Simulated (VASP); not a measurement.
Wanted: the native input for a VASP 6.6.1 run.

- Task: single point
- Functional: PBE
- Potentials or basis: VASP PAW PBE potentials, release 64 (Ti_sv, H)
- Cutoff: 500 eV
- k mesh: 8 × 8 × 4
- Occupations: gaussian, width 0.2 eV
- Spin: no spin polarisation
- Dipole correction: no
- Further INCAR settings: ALGO = Normal; EDIFF = 1e-06; NBANDS = 27

The structure of TiH4 lies in POSCAR:

```
TiH4
1.0
    1.7098143815     -2.7890700238      0.0000000000
    1.7098143815      2.7890700238      0.0000000000
    0.0000000000      0.0000000000      6.6902955232
Ti H
2 8
Direct
    0.5000000000      0.5000000000      0.2500000000
    0.5000000000      0.5000000000      0.7500000000
    0.8393540512      0.1606459488      0.2500000000
    0.8393540512      0.1606459488      0.7500000000
    0.2760664188      0.2760664188      0.5000000000
    0.2760664188      0.2760664188      0.0000000000
    0.7239335812      0.7239335812      0.0000000000
    0.7239335812      0.7239335812      0.5000000000
    0.1606459488      0.8393540512      0.2500000000
    0.1606459488      0.8393540512      0.7500000000
```

The input as run:

INCAR

```
SYSTEM = TiH4
PREC = Accurate
ENCUT = 500
EDIFF = 1E-6
ISMEAR = 0
SIGMA = 0.2
LREAL = .FALSE.
LASPH = .TRUE.
NELM = 120
ALGO = Normal
ISIF = 2
LWAVE = .FALSE.
LCHARG = .FALSE.
GGA = PE
NBANDS = 27
GGA_COMPAT = .FALSE.
```

KPOINTS

```
regular mesh
0
G
  8 8 4
  0 0 0
```

Potentials or basis: VASP PAW PBE potentials, release 64 (Ti_sv, H).

Launch:

```sh
$ cat potpaw_PBE.64/Ti_sv/POTCAR potpaw_PBE.64/H/POTCAR > POTCAR
$ mpirun -np 1 vasp_std > vasp.out
```

Results of the run:

The pressure is -0.2 GPa and the largest force is 0.017 eV/Å. The band gap on the k mesh is zero (bands 16 and 17 overlap by 1.42 eV).

Wall time 86 s on 1 thread of Intel Xeon 8481C, with other jobs on the host, peak memory 0.22 GiB.
